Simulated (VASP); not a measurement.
# Mn3IrN (a cell with a defect) in VASP: single point with HSE06

Aim: the single point of Mn3IrN (a cell with a defect) with HSE06.

Program: VASP 6.6.1. These are calculated values, not measurements. Logs are shortened: lines on timing, memory, paths and dates and some standing lists are left out, and cuts for length are marked.

## 1. The cell of the first run

The cell holds a defect, 5 atoms: a = 3.993 Å, b = 3.939 Å, c = 3.971 Å, α = 90.87°, β = 90.21°, γ = 90.92°.

## 2. Single point, HSE06, collinear spin, ferrimagnetic start

Input file POSCAR:

```
Mn3IrN
1.0
    3.9929430000     -0.0319780000     -0.0075400000
   -0.0319780000      3.9383000000     -0.0299410000
   -0.0075400000     -0.0299410000      3.9713680000
Mn Ir N
3 1 1
Direct
    0.9919240000      0.9916990000      0.9699820000
    0.9925390000      0.4936410000      0.4885000000
    0.5262980000      0.9966570000      0.5002890000
    0.4750870000      0.4843350000      0.9776940000
    0.5020720000      0.5103150000      0.5140760000
```

Input file INCAR.step1:

```
ALGO = Normal ; EDIFF = 1E-5
ENCUT = 520 ; GGA = PE
ISIF = 2 ; ISMEAR = -1
ISPIN = 2 ; LASPH = True
LCHARG = False ; LMAXMIX = 4
LORBIT = 11 ; LREAL = False
LWAVE = True ; MAGMOM = 4.13 3.3 -3.39 0 0
NBANDS = 38 ; NELM = 150
PREC = Accurate ; SIGMA = 0.1137
```

Input file INCAR.step2:

```
ALGO = Normal ; EDIFF = 1E-6
ENCUT = 520 ; GGA = PE
HFSCREEN = 0.2079 ; ISIF = 2
ISMEAR = -1 ; ISPIN = 2
ISTART = 1 ; LASPH = True
LCHARG = False ; LHFCALC = True
LMAXMIX = 4 ; LORBIT = 11
LREAL = False ; LWAVE = False
MAGMOM = 4.13 3.3 -3.39 0 0 ; NBANDS = 38
NELM = 150 ; PREC = Accurate
PRECFOCK = Fast ; SIGMA = 0.1137
```

Input file KPOINTS:

```
k-points
0
Gamma
  3 3 3
```

Potentials or basis: VASP PAW PBE potentials, release 64 (Mn_pv, Ir, N).

Command:

```
$ cat potpaw_PBE.64/Mn_pv/POTCAR potpaw_PBE.64/Ir/POTCAR potpaw_PBE.64/N/POTCAR > POTCAR
$ cp INCAR.step1 INCAR
$ mpirun -np 1 vasp_std > vasp.out
$ cp INCAR.step2 INCAR
$ mpirun -np 1 vasp_std > vasp.out
```

OUTCAR:

```text
EDIFF = 1E-6
   ENCUT = 520
   GGA = PE
   HFSCREEN = 0.2079
   ISIF = 2
   ISMEAR = -1
   ISPIN = 2
   ISTART = 1
   LASPH = True
   LHFCALC = True
   LORBIT = 11
   LREAL = False
   NELM = 150
   PREC = Accurate
   PRECFOCK = Fast

 ion  position               nearest neighbor table
   1  0.992  0.992  0.970-   3 2.63   4 2.71   2 2.72   2 2.77   4 2.80   3 2.81   2 2.83   3 2.84
                             4 2.85   4 2.86   2 2.87   3 2.99
   2  0.993  0.494  0.489-   5 1.96   5 2.04   3 2.68   1 2.72   4 2.73   3 2.74   1 2.77   4 2.80
                             1 2.83   4 2.84   1 2.87   3 2.89   4 2.89   3 2.92
   3  0.526  0.997  0.500-   5 1.92   5 2.03   1 2.63   2 2.68   4 2.69   2 2.74   4 2.80   1 2.81
                             1 2.84   4 2.86   4 2.88   2 2.89   2 2.92   1 2.99
   4  0.475  0.484  0.978-   5 1.85   5 2.13   3 2.69   1 2.71   2 2.73   3 2.80   1 2.80   2 2.80
                             2 2.84   1 2.85   1 2.86   3 2.86   3 2.88   2 2.89
   5  0.502  0.510  0.514-   4 1.85   3 1.92   2 1.96   3 2.03   2 2.04   4 2.13

  LATTYP: Found a triclinic cell.
 ALAT       =     5.5632724294
 B/A-ratio  =     0.7177570786
 C/A-ratio  =     0.7138762432
 COS(alpha) =     0.0037263041
 COS(beta)  =     0.0133823400
 COS(gamma) =     0.7063501777

  Lattice vectors:

 A1 = (   3.9609650000,   3.9063220000,  -0.0374810000)
 A2 = (   3.9929430000,  -0.0319780000,  -0.0075400000)
 A3 = (   0.0075400000,   0.0299410000,  -3.9713680000)

Analysis of symmetry for initial positions (statically):
=====================================================================
 Subroutine PRICEL returns:
 Original cell was already a primitive cell.

 Routine SETGRP: Setting up the symmetry group for a
 triclinic supercell.

 Subroutine GETGRP returns: Found  1 space group operations
 (whereof  1 operations were pure point group operations)
 out of a pool of  2 trial point group operations.

The static configuration has the point symmetry C_1 .

Analysis of symmetry for dynamics (positions and initial velocities):
=====================================================================
 Subroutine PRICEL returns:
 Original cell was already a primitive cell.

 Routine SETGRP: Setting up the symmetry group for a
 triclinic supercell.

 Subroutine GETGRP returns: Found  1 space group operations
 (whereof  1 operations were pure point group operations)
 out of a pool of  2 trial point group operations.

The dynamic configuration has the point symmetry C_1 .

Analysis of structural, dynamic, and magnetic symmetry:
=====================================================================
 Subroutine PRICEL returns:
 Original cell was already a primitive cell.

 Routine SETGRP: Setting up the symmetry group for a
 triclinic supercell.

 Subroutine GETGRP returns: Found  1 space group operations
 (whereof  1 operations were pure point group operations)
 out of a pool of  2 trial point group operations.

The overall configuration has the point symmetry C_1 .

 Subroutine INISYM returns: Found  1 space group operations
 (whereof  1 operations are pure point group operations),
 and found     1 'primitive' translations

----------------------------------------------------------------------------------------

                                     Primitive cell

  volume of cell :      62.4435

  direct lattice vectors                    reciprocal lattice vectors
     3.992943000 -0.031978000 -0.007540000     0.250459086  0.002037396  0.000490880
    -0.031978000  3.938300000 -0.029941000     0.002037396  0.253947793  0.001918435
    -0.007540000 -0.029941000  3.971368000     0.000490880  0.001918435  0.251817797

  length of vectors
     3.993078167  3.938543633  3.971488022     0.250467853  0.253963211  0.251825583

  position of ions in fractional coordinates (direct lattice)
     0.991924000  0.991699000  0.969982000
     0.992539000  0.493641000  0.488500000
     0.526298000  0.996657000  0.500289000
     0.475087000  0.484335000  0.977694000
     0.502072000  0.510315000  0.514076000

  ion indices of the primitive-cell ions
   primitive index   ion index
                 1           1
                 2           2
                 3           3
                 4           4
                 5           5

----------------------------------------------------------------------------------------

 KPOINTS: k-points

Automatic generation of k-mesh.
 Grid dimensions read from file:
 generate k-points for:    3    3    3

 Generating k-lattice:

  Cartesian coordinates                     Fractional coordinates (reciprocal lattice)
     0.083486362  0.000679132  0.000163627     0.333333333  0.000000000  0.000000000
     0.000679132  0.084649264  0.000639478    -0.000000000  0.333333333 -0.000000000
     0.000163627  0.000639478  0.083939266     0.000000000  0.000000000  0.333333333

  Length of vectors
     0.083489284  0.084654404  0.083941861

  Shift w.r.t. Gamma in fractional coordinates (k-lattice)
     0.000000000  0.000000000  0.000000000

 Subroutine IBZKPT returns following result:
 ===========================================

 Found     14 irreducible k-points:

 Following reciprocal coordinates:
            Coordinates               Weight
  0.000000  0.000000  0.000000      1.000000
  0.333333  0.000000 -0.000000      2.000000
  0.000000  0.333333  0.000000      2.000000
  0.333333  0.333333  0.000000      2.000000
 -0.333333  0.333333  0.000000      2.000000
  0.000000  0.000000  0.333333      2.000000
  0.333333  0.000000  0.333333      2.000000
 -0.333333 -0.000000  0.333333      2.000000
  0.000000  0.333333  0.333333      2.000000
  0.333333  0.333333  0.333333      2.000000
 -0.333333  0.333333  0.333333      2.000000
 -0.000000 -0.333333  0.333333      2.000000
  0.333333 -0.333333  0.333333      2.000000
 -0.333333 -0.333333  0.333333      2.000000
   k-points           NKPTS =     14   k-points in BZ     NKDIM =     27   number of bands    NBANDS=     38
   number of dos      NEDOS =    301   number of ions     NIONS =      5
   total plane-waves  NPLWV =  27000
   dimension x,y,z NGX =    30 NGY =   30 NGZ =   30
   dimension x,y,z NGXF=    60 NGYF=   60 NGZF=   60
   ions per type =               3   1   1
   NGX,Y,Z   is equivalent  to a cutoff of  12.49, 12.66, 12.56 a.u.
   NGXF,Y,Z  is equivalent  to a cutoff of  24.98, 25.33, 25.12 a.u.
 SYSTEM =  unknown system
   PREC   = accura    normal or accurate (medium, high low for compatibility)
   ISTART =      1    job   : 0-new  1-cont  2-samecut
   ICHARG =      0    charge: 1-file 2-atom 10-const
   ISPIN  =      2    spin polarized calculation?
   LNONCOLLINEAR =      F non collinear calculations
   LSORBIT =      F    spin-orbit coupling
   LASPH  =      T    aspherical Exc in radial PAW
   ENCUT  =  520.0 eV  38.22 Ry    6.18 a.u.   7.42  7.32  7.38*2*pi/ulx,y,z
   NELM   =    150;   NELMIN=  2; NELMDL=  0     # of ELM steps
   EDIFF  = 0.1E-05   stopping-criterion for ELM
   LREAL  =      F    real-space projection
   EDIFFG = 0.1E-04   stopping-criterion for IOM
   NSW    =      0    number of steps for IOM
   IBRION =     -1    ionic relax: 0-MD 1-quasi-New 2-CG
   NFREE  =      0    steps in history (QN), initial steepest desc. (CG)
   ISIF   =      2    stress and relaxation
   ISYM   =      3    0-nonsym 1-usesym 2-fastsym
   POTIM  = 0.5000    time-step for ionic-motion
   TEBEG  =    0.0;   TEEND  =   0.0 temperature during run
   PSTRESS=    0.0 pullay stress
   NELECT =      53.0000    total number of electrons
   NUPDOWN=      -1.0000    fix difference up-down
   EMIN   =  10.00;   EMAX   =-10.00  energy-range for DOS
   EFERMI =   0.00;   METHOD = LEGACY
   ISMEAR =    -1;   SIGMA  =   0.11  broadening in eV -4-tet -1-fermi 0-gaus
   EFERMI_NEDOS =   21; number of points for ismear=-14 and -15
   IALGO  =     38    algorithm
   IMIX   =      1    mixing-type and parameters
     AMIX     =   0.40;   BMIX     =  1.00
     AMIX_MAG =   1.60;   BMIX_MAG =  1.00
  volume/ion in A,a.u.               =      12.49        84.28
  Fermi-wavevector in a.u.,A,eV,Ry     =   1.550021  2.929116 32.688901  2.402566
  Thomas-Fermi vector in A             =   2.654745
   LORBIT       =     11    0 simple, 1 ext, 2 COOP (PROOUT), +10 PAW based schemes
   GGA     = PE    functional components
   LHFCALC =     T    Hartree Fock is set to
   PRECFOCK=fast      Normal, Fast or Accurate (Low or Medium for compatibility)
   ENCUT4O =  -1.0   cutoff for four orbital integrals eV
   NKREDX  =     1    reduce k-point grid by
   NKREDY  =     1    reduce k-point grid by
   NKREDZ  =     1    reduce k-point grid by
   AEXX    =    0.2500 exact exchange contribution
   HFSCREEN=    0.2079 screening length (either q_TF or 0.3 A-1)
   HFSCREENC=   0.2079 screening length for correlation (either q_TF or 0.3 A-1)
   ENCUTFOCK=  -1.0 apply spherical cutoff to Coloumb kernel
   IVDW    =     0    specifies the selected vdW correction
   LEPSILON=     F    determine dielectric tensor
   LRPA    =     F    only Hartree local field effects (RPA)
 spin polarized calculation
  energy-cutoff  :      520.00
  volume of cell :       62.44
 maximum number of plane-waves:      1711
 NGX is ok and might be reduce to    30
  NGX = 16; NGY = 16; NGZ = 16

 number of electron      52.9999990 magnetization       3.8483915

 Free energy of the ion-electron system (eV)
  ---------------------------------------------------
  ext. energy  EPLUGINS =         0.00000000
  ---------------------------------------------------
  free energy    TOTEN  =       -59.61085872 eV

  energy without entropy =      -59.56101098  energy(sigma->0) =      -59.58593485

 E-fermi :   8.8846     XC(G=0): -10.3624

 val. band max:        8.8365554511   @ k =   0.3333  -0.3333   0.3333
 cond. band min:       8.8892740562   @ k =   0.3333   0.3333   0.3333
 fundamental gap:      0.0527186051
 Fermi energy:         8.8846200393

 spin component 1

 k-point     1 :       0.0000    0.0000    0.0000
  band No.  band energies     occupation
      1     -46.3142      1.00000
      2     -46.2888      1.00000
      3     -46.1619      1.00000
      4     -45.8598      1.00000
      5     -45.7056      1.00000
      6     -45.5857      1.00000
[... 30 lines left out ...]
     37      14.0013      0.00000
     38      16.5593      0.00000
[... 531 lines left out ...]
     37      15.8099      0.00000
     38      16.9482      0.00000
 Fermi energy:         8.8846200393

 spin component 2

 k-point     1 :       0.0000    0.0000    0.0000
  band No.  band energies     occupation
      1     -46.4331      1.00000
      2     -46.3463      1.00000
      3     -46.1779      1.00000
      4     -40.3784      1.00000
      5     -40.2443      1.00000
      6     -40.1831      1.00000
[... 30 lines left out ...]
     37      14.1490      0.00000
     38      17.3199      0.00000
[... 531 lines left out ...]
     37      16.4159      0.00000
     38      17.9298      0.00000

------------------------ aborting loop because EDIFF is reached ----------------------------------------

  FORCE on cell =-STRESS in cart. coord.  units (eV):
  Direction    XX          YY          ZZ          XY          YZ          ZX
  --------------------------------------------------------------------------------------
  -------------------------------------------------------------------------------------
  Total        2.9859582      4.9621816     10.4928545      0.6750841      0.1516690     -0.3271679
  in kB       76.6138109    127.3198131    269.2259952     17.3213290      3.8915278     -8.3944844
  external PRESSURE =     157.7198731 kB  Pullay stress =       0.0000000 kB

 VOLUME and BASIS-vectors are now :
 -----------------------------------------------------------------------------
  energy-cutoff  :      520.00
  volume of cell :       62.44
      direct lattice vectors                 reciprocal lattice vectors
     3.992943000 -0.031978000 -0.007540000     0.250459086  0.002037396  0.000490880
    -0.031978000  3.938300000 -0.029941000     0.002037396  0.253947793  0.001918435
    -0.007540000 -0.029941000  3.971368000     0.000490880  0.001918435  0.251817797

 POSITION                                       TOTAL-FORCE (eV/Angst)
 -----------------------------------------------------------------------------------
      3.92167      3.84485      3.81498         0.307444      0.109466      0.856274
      3.94368      1.89774      1.91775         0.494331      0.086105     -0.564176
      2.06583      3.89333      1.95302        -0.691080      0.488254     -0.849627
      1.87414      1.86299      3.86470        -0.091366     -0.260496      4.628422
      1.98455      1.97833      2.02252        -0.019329     -0.423328     -4.070894
 -----------------------------------------------------------------------------------
    total drift:                                0.001457     -0.003491     -0.003623

  FREE ENERGIE OF THE ION-ELECTRON SYSTEM (eV)
  ---------------------------------------------------
  free  energy   TOTEN  =       -59.6108587207 eV

  energy  without entropy=      -59.5610109767  energy(sigma->0) =      -59.58593485

 total charge

# of ion       s       p       d       tot
------------------------------------------
    1        0.323   6.264   4.881  11.469
    2        0.306   6.309   5.054  11.669
    3        0.319   6.339   5.002  11.660
    4        0.695   0.715   7.282   8.692
    5        1.238   2.584   0.000   3.823
--------------------------------------------------
tot          2.882  22.212  22.219  47.313

 magnetization (x)

# of ion       s       p       d       tot
------------------------------------------
    1        0.034   0.037   4.098   4.169
    2        0.016   0.025   3.683   3.724
    3       -0.046  -0.057  -3.829  -3.932
    4       -0.039  -0.042  -0.108  -0.189
    5        0.003   0.017   0.000   0.020
--------------------------------------------------
tot         -0.032  -0.020   3.844   3.792
```

Run time: 32 min. Hardware: 1 thread of Intel Xeon Platinum 8488C (Sapphire Rapids), shared host; peak memory 0.35 GiB.

Results:

```yaml
Free_energy: -59.6109 eV
Pressure: 15.8 GPa
Largest_force: 4.637 eV/Å
Net_moment: 3.85 μB per cell
Site_moments: Mn +4.17, +3.72, -3.93; Ir -0.19; N +0.02 μB
Valence_electrons_inside_the_program's_atomic_spheres: Mn 11.47, 11.67, 11.66; Ir 8.69; N 3.82
```

Forces in eV/Å, atoms in the order of the input:
```
Mn   0.307  0.109  0.856
Mn   0.494  0.086 -0.564
Mn  -0.691  0.488 -0.850
Ir  -0.091 -0.260  4.628
N   -0.019 -0.423 -4.071
```

Caveat: the k points lie up to 0.53 Å⁻¹ apart; the PAW data sets were made with another functional, which shifts forces and pressure a little; spin-orbit coupling is left out, which moves the levels of the heavy elements.
